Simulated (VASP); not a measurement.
# Pt (P2_1/m) in VASP: single point with LDA

Aim: the single point of Pt with LDA.

All numbers are computed with VASP 6.6.1; they aren't measurements. Logs are shortened: lines on timing, memory, paths and dates and some standing lists are left out, and cuts for length are marked.

## (1) The cell of the first run

It takes space group P2_1/m (No. 11, monoclinic). The conventional cell has a = 2.686 Å, b = 4.639 Å, c = 2.686 Å, α = 90.00°, β = 120.00°, γ = 90.00°. Within 3.5 Å of Pt (site symmetry m) lie 12 Pt at 2.69 to 2.84 Å.

## (2) Single point, LDA (atoms displaced along a vibrational mode, the cell strained)

The input, INCAR:

```
PREC = Accurate
ENCUT = 570
EDIFF = 1E-6
ISMEAR = 0
SIGMA = 0.15
LREAL = F
LASPH = T
NELM = 120
ALGO = Normal
ISIF = 2
LWAVE = F
LCHARG = F
NBANDS = 25
GGA_COMPAT = F
```

The input, KPOINTS:

```
Automatic mesh
0
Gamma
  18 18 10
```

The input, POSCAR:

```
Pt
1.0
    2.6857160603      0.0000000000      0.0000000000
   -1.3428580301      2.3258983356      0.0000000000
    0.0000000000      0.0000000000      4.6385750967
Pt
2
Direct
    0.6490534533      0.3333333333      0.7500000000
    0.3509465467      0.6666666667      0.2500000000
```

Potentials or basis: VASP PAW LDA potentials, release 64 (Pt_sv_GW).

Command:

```sh
$ cat potpaw_LDA.64/Pt_sv_GW/POTCAR > POTCAR
$ mpirun -np 1 vasp_std > vasp.out
```

OUTCAR:

```text
PREC = Accurate
   ENCUT = 570
   EDIFF = 1E-6
   ISMEAR = 0
   LREAL = F
   LASPH = T
   NELM = 120
   ISIF = 2

 ion  position               nearest neighbor table
   1  0.649  0.333  0.750-   2 2.75   2 2.75   2 2.79   2 2.79   2 2.84   2 2.84
   2  0.351  0.667  0.250-   1 2.75   1 2.75   1 2.79   1 2.79   1 2.84   1 2.84

  LATTYP: Found a hexagonal cell.
 ALAT       =     2.6857160603
 C/A-ratio  =     1.7271278842

  Lattice vectors:

 A1 = (   2.6857160603,   0.0000000000,   0.0000000000)
 A2 = (  -1.3428580301,   2.3258983356,   0.0000000000)
 A3 = (   0.0000000000,   0.0000000000,   4.6385750967)

Analysis of symmetry for initial positions (statically):
=====================================================================
 Subroutine PRICEL returns:
 Original cell was already a primitive cell.

 Routine SETGRP: Setting up the symmetry group for a
 hexagonal supercell.

 Subroutine GETGRP returns: Found  4 space group operations
 (whereof  2 operations were pure point group operations)
 out of a pool of 24 trial point group operations.

The static configuration has the point symmetry S_2 .
 The point group associated with its full space group is C_2h.

Analysis of symmetry for dynamics (positions and initial velocities):
=====================================================================
 Subroutine PRICEL returns:
 Original cell was already a primitive cell.

 Routine SETGRP: Setting up the symmetry group for a
 hexagonal supercell.

 Subroutine GETGRP returns: Found  4 space group operations
 (whereof  2 operations were pure point group operations)
 out of a pool of 24 trial point group operations.

The dynamic configuration has the point symmetry S_2 .
 The point group associated with its full space group is C_2h.

 Subroutine INISYM returns: Found  4 space group operations
 (whereof  2 operations are pure point group operations),
 and found     1 'primitive' translations

----------------------------------------------------------------------------------------

                                     Primitive cell

  volume of cell :      28.9758

  direct lattice vectors                    reciprocal lattice vectors
     2.685716060  0.000000000  0.000000000     0.372340180  0.214970703  0.000000000
    -1.342858030  2.325898336  0.000000000     0.000000000  0.429941406  0.000000000
     0.000000000  0.000000000  4.638575097     0.000000000  0.000000000  0.215583445

  length of vectors
     2.685716060  2.685716060  4.638575097     0.429941406  0.429941406  0.215583445

  position of ions in fractional coordinates (direct lattice)
     0.649053453  0.333333333  0.750000000
     0.350946547  0.666666667  0.250000000

  ion indices of the primitive-cell ions
   primitive index   ion index
                 1           1
                 2           2

----------------------------------------------------------------------------------------

 KPOINTS: Automatic mesh

Automatic generation of k-mesh.
 Grid dimensions read from file:
 generate k-points for:   18   18   10

 Generating k-lattice:

  Cartesian coordinates                     Fractional coordinates (reciprocal lattice)
     0.020685566  0.011942817  0.000000000     0.055555556  0.000000000  0.000000000
     0.000000000  0.023885634  0.000000000     0.000000000  0.055555556  0.000000000
     0.000000000  0.000000000  0.021558345     0.000000000  0.000000000  0.100000000

  Length of vectors
     0.023885634  0.023885634  0.021558345

  Shift w.r.t. Gamma in fractional coordinates (k-lattice)
     0.000000000  0.000000000  0.000000000

 Subroutine IBZKPT returns following result:
 ===========================================

 Found    984 irreducible k-points:

 Following reciprocal coordinates:
            Coordinates               Weight
  0.000000  0.000000  0.000000      1.000000
  0.055556  0.000000  0.000000      2.000000
  0.000000  0.055556  0.000000      2.000000
 -0.055556  0.055556  0.000000      2.000000
  0.111111  0.000000  0.000000      2.000000
  0.000000  0.111111  0.000000      2.000000
[... 16 lines left out ...]
  0.444444  0.000000  0.000000      2.000000
  0.000000  0.444444  0.000000      2.000000
 [... further k-points ...]
   k-points           NKPTS =    984   k-points in BZ     NKDIM =    984   number of bands    NBANDS=     25
   number of dos      NEDOS =    301   number of ions     NIONS =      2
   total plane-waves  NPLWV =  20736
   dimension x,y,z NGX =    24 NGY =   24 NGZ =   36
   dimension x,y,z NGXF=    48 NGYF=   48 NGZF=   72
   ions per type =               2
   NGX,Y,Z   is equivalent  to a cutoff of  14.86, 14.86, 12.90 a.u.
   NGXF,Y,Z  is equivalent  to a cutoff of  29.71, 29.71, 25.80 a.u.
 SYSTEM =  unknown system
   PREC   = accura    normal or accurate (medium, high low for compatibility)
   ISTART =      0    job   : 0-new  1-cont  2-samecut
   ICHARG =      2    charge: 1-file 2-atom 10-const
   ISPIN  =      1    spin polarized calculation?
   LNONCOLLINEAR =      F non collinear calculations
   LSORBIT =      F    spin-orbit coupling
   LASPH  =      T    aspherical Exc in radial PAW
   ENCUT  =  570.0 eV  41.89 Ry    6.47 a.u.   5.23  5.23  9.03*2*pi/ulx,y,z
   NELM   =    120;   NELMIN=  2; NELMDL= -5     # of ELM steps
   EDIFF  = 0.1E-05   stopping-criterion for ELM
   LREAL  =      F    real-space projection
   EDIFFG = 0.1E-04   stopping-criterion for IOM
   NSW    =      0    number of steps for IOM
   IBRION =     -1    ionic relax: 0-MD 1-quasi-New 2-CG
   NFREE  =      0    steps in history (QN), initial steepest desc. (CG)
   ISIF   =      2    stress and relaxation
   ISYM   =      2    0-nonsym 1-usesym 2-fastsym
   POTIM  = 0.5000    time-step for ionic-motion
   TEBEG  =    0.0;   TEEND  =   0.0 temperature during run
   PSTRESS=    0.0 pullay stress
   NELECT =      36.0000    total number of electrons
   NUPDOWN=      -1.0000    fix difference up-down
   EMIN   =  10.00;   EMAX   =-10.00  energy-range for DOS
   EFERMI =   0.00;   METHOD = LEGACY
   ISMEAR =     0;   SIGMA  =   0.15  broadening in eV -4-tet -1-fermi 0-gaus
   EFERMI_NEDOS =   21; number of points for ismear=-14 and -15
   IALGO  =     38    algorithm
   IMIX   =      4    mixing-type and parameters
     AMIX     =   0.40;   BMIX     =  1.00
     AMIX_MAG =   1.60;   BMIX_MAG =  1.00
  volume/ion in A,a.u.               =      14.49        97.77
  Fermi-wavevector in a.u.,A,eV,Ry     =   1.759937  3.325799 42.142403  3.097379
  Thomas-Fermi vector in A             =   2.828802
   LORBIT       =      0    0 simple, 1 ext, 2 COOP (PROOUT), +10 PAW based schemes
   GGA     = CA    functional components
   LHFCALC =     F    Hartree Fock is set to
   AEXX    =    0.0000 exact exchange contribution
   IVDW    =     0    specifies the selected vdW correction
   LEPSILON=     F    determine dielectric tensor
   LRPA    =     F    only Hartree local field effects (RPA)
 non-spin polarized calculation
 Gauss-broadening in eV      SIGMA  =   0.15
  energy-cutoff  :      570.00
  volume of cell :       28.98
 maximum number of plane-waves:       920
 NGX is ok and might be reduce to    24

 number of electron      36.0000000 magnetization

 Free energy of the ion-electron system (eV)
  ---------------------------------------------------
  ext. energy  EPLUGINS =         0.00000000
  ---------------------------------------------------
  free energy    TOTEN  =       -14.51583880 eV

  energy without entropy =      -14.47927560  energy(sigma->0) =      -14.49755720

 E-fermi :  11.2032     XC(G=0): -14.6292

 val. band max:       11.2027556235   @ k =   0.4444  -0.0556   0.0000
 cond. band min:      11.2035457380   @ k =  -0.4444   0.4444   0.0000
 fundamental gap:      0.0007901145
 Fermi energy:        11.2032344728

 k-point     1 :       0.0000    0.0000    0.0000
  band No.  band energies     occupation
      1     -87.1919      2.00000
      2     -87.1604      2.00000
      3     -41.7566      2.00000
      4     -41.4461      2.00000
      5     -41.4053      2.00000
      6     -41.3762      2.00000
[... 17 lines left out ...]
     24      28.4475      0.00000
     25      32.6995      0.00000

 k-point     2 :       0.0556    0.0000    0.0000
  band No.  band energies     occupation
      1     -87.1905      2.00000
      2     -87.1595      2.00000
      3     -41.7518      2.00000
      4     -41.4511      2.00000
      5     -41.4206      2.00000
      6     -41.3810      2.00000
[... 17 lines left out ...]
     24      28.6195      0.00000
     25      32.1745      0.00000

 k-point     3 :       0.0000    0.0556    0.0000
  band No.  band energies     occupation
      1     -87.1905      2.00000
      2     -87.1595      2.00000
      3     -41.7514      2.00000
      4     -41.4571      2.00000
      5     -41.4150      2.00000
      6     -41.3888      2.00000
[... 17 lines left out ...]
     24      28.6434      0.00000
     25      32.0213      0.00000

 k-point     4 :      -0.0556    0.0556    0.0000
  band No.  band energies     occupation
      1     -87.1905      2.00000
      2     -87.1596      2.00000
      3     -41.7511      2.00000
      4     -41.4607      2.00000
      5     -41.4112      2.00000
      6     -41.3912      2.00000
[... 17 lines left out ...]
     24      28.6607      0.00000
     25      32.0613      0.00000

 k-point     5 :       0.1111    0.0000    0.0000
  band No.  band energies     occupation
      1     -87.1874      2.00000
      2     -87.1569      2.00000
      3     -41.7375      2.00000
      4     -41.4741      2.00000
      5     -41.4565      2.00000
      6     -41.4246      2.00000
[... 17 lines left out ...]
     24      28.9170      0.00000
     25      30.9816      0.00000

 k-point     6 :       0.0000    0.1111    0.0000
  band No.  band energies     occupation
      1     -87.1873      2.00000
      2     -87.1570      2.00000
      3     -41.7361      2.00000
      4     -41.4950      2.00000
      5     -41.4406      2.00000
      6     -41.4284      2.00000
[... 17 lines left out ...]
     24      29.0752      0.00000
     25      30.6942      0.00000
[... 393 lines left out ...]
 k-point    21 :       0.0000    0.3889    0.0000
  band No.  band energies     occupation
      1     -87.1520      2.00000
      2     -87.1374      2.00000
      3     -41.8839      2.00000
      4     -41.8248      2.00000
      5     -41.5714      2.00000
      6     -41.5512      2.00000
[... 17 lines left out ...]
     24      25.0402      0.00000
     25      25.4886      0.00000

 k-point    22 :      -0.3889    0.3889    0.0000
  band No.  band energies     occupation
      1     -87.1506      2.00000
      2     -87.1387      2.00000
      3     -41.8919      2.00000
      4     -41.8347      2.00000
      5     -41.5516      2.00000
      6     -41.5413      2.00000
[... 17 lines left out ...]
     24      24.9382      0.00000
     25      25.2123      0.00000

 k-point    23 :       0.4444    0.0000    0.0000
  band No.  band energies     occupation
      1     -87.1492      2.00000
      2     -87.1337      2.00000
      3     -41.9162      2.00000
      4     -41.8501      2.00000
      5     -41.5813      2.00000
      6     -41.5704      2.00000
[... 17 lines left out ...]
     24      23.7903      0.00000
     25      25.2851      0.00000

 k-point    24 :       0.0000    0.4444    0.0000
  band No.  band energies     occupation
      1     -87.1472      2.00000
      2     -87.1356      2.00000
      3     -41.9282      2.00000
      4     -41.8673      2.00000
      5     -41.5635      2.00000
      6     -41.5440      2.00000
[... 17 lines left out ...]
     24      23.8416      0.00000
     25      25.0242      0.00000

 [... further k-points ...]

------------------------ aborting loop because EDIFF is reached ----------------------------------------

  FORCE on cell =-STRESS in cart. coord.  units (eV):
  Direction    XX          YY          ZZ          XY          YZ          ZX
  --------------------------------------------------------------------------------------
  -------------------------------------------------------------------------------------
  Total        1.5519946      1.4790112      1.2548338     -0.0841551      0.0000000      0.0000000
  in kB       85.8154259     81.7799114     69.3843258     -4.6532426      0.0000000      0.0000000
  external PRESSURE =      78.9932210 kB  Pullay stress =       0.0000000 kB

 VOLUME and BASIS-vectors are now :
 -----------------------------------------------------------------------------
  energy-cutoff  :      570.00
  volume of cell :       28.98
      direct lattice vectors                 reciprocal lattice vectors
     2.685716060  0.000000000  0.000000000     0.372340180  0.214970703  0.000000000
    -1.342858030  2.325898336  0.000000000     0.000000000  0.429941406  0.000000000
     0.000000000  0.000000000  4.638575097     0.000000000  0.000000000  0.215583445

 POSITION                                       TOTAL-FORCE (eV/Angst)
 -----------------------------------------------------------------------------------
      1.29555      0.77530      3.47893         0.006217     -0.033523     -0.000000
      0.04730      1.55060      1.15964        -0.006217      0.033523      0.000000
 -----------------------------------------------------------------------------------
    total drift:                                0.000000     -0.000000      0.000000

  FREE ENERGIE OF THE ION-ELECTRON SYSTEM (eV)
  ---------------------------------------------------
  free  energy   TOTEN  =       -14.5158388008 eV

  energy  without entropy=      -14.4792756041  energy(sigma->0) =      -14.49755720
```

Wall time 4.2 min (1 thread of Intel Xeon Platinum 8488C (Sapphire Rapids), shared host); peak memory 0.7 GiB.

What came out:

```yaml
Free_energy: -14.5158 eV
Pressure: 7.9 GPa
Largest_force: 0.034 eV/Å
Band_gap_on_the_k_mesh: zero (bands 18 and 19 overlap by 1.48 eV)
```

Forces in eV/Å, atoms in the order of the input:
```
Pt   0.006 -0.034  0.000
Pt  -0.006  0.034  0.000
```

Levels at points of the mesh, in eV from the Fermi level:
```tsv
k point	band 14	band 15	band 16	band 17	band 18	band 19	band 20	band 21	band 22	band 23
(0.00, 0.00, 0.00)	-3.55	-3.43	-2.32	-1.88	-1.03	-0.47	-0.06	5.35	14.95	15.74
(0.50, 0.00, 0.00)	-3.40	-2.76	0.06	0.38	0.53	2.23	4.24	7.48	8.74	10.72
(0.00, 0.50, 0.00)	-3.40	-3.03	-0.02	0.34	0.57	2.45	4.06	7.75	9.31	10.36
(0.50, 0.50, 0.00)	-3.33	-3.29	0.00	0.29	0.62	2.66	3.87	8.05	9.90	9.99
(0.00, 0.00, 0.50)	-3.95	-3.89	-3.89	-0.99	-0.99	-0.85	-0.85	12.64	12.64	15.55
(0.50, 0.00, 0.50)	-2.14	-1.34	-1.34	0.48	0.48	1.97	1.97	6.93	6.93	14.97
(0.00, 0.50, 0.50)	-2.11	-1.02	-1.02	0.47	0.47	1.71	1.71	7.13	7.13	14.55
(0.50, 0.50, 0.50)	-2.08	-0.75	-0.75	0.47	0.47	1.45	1.45	7.32	7.32	14.25
```

Caveat: the cell differs from its parent crystal (atoms displaced along a vibrational mode, the cell strained); the cell stands under pressure; spin-orbit coupling is left out, which moves the levels of the heavy elements.
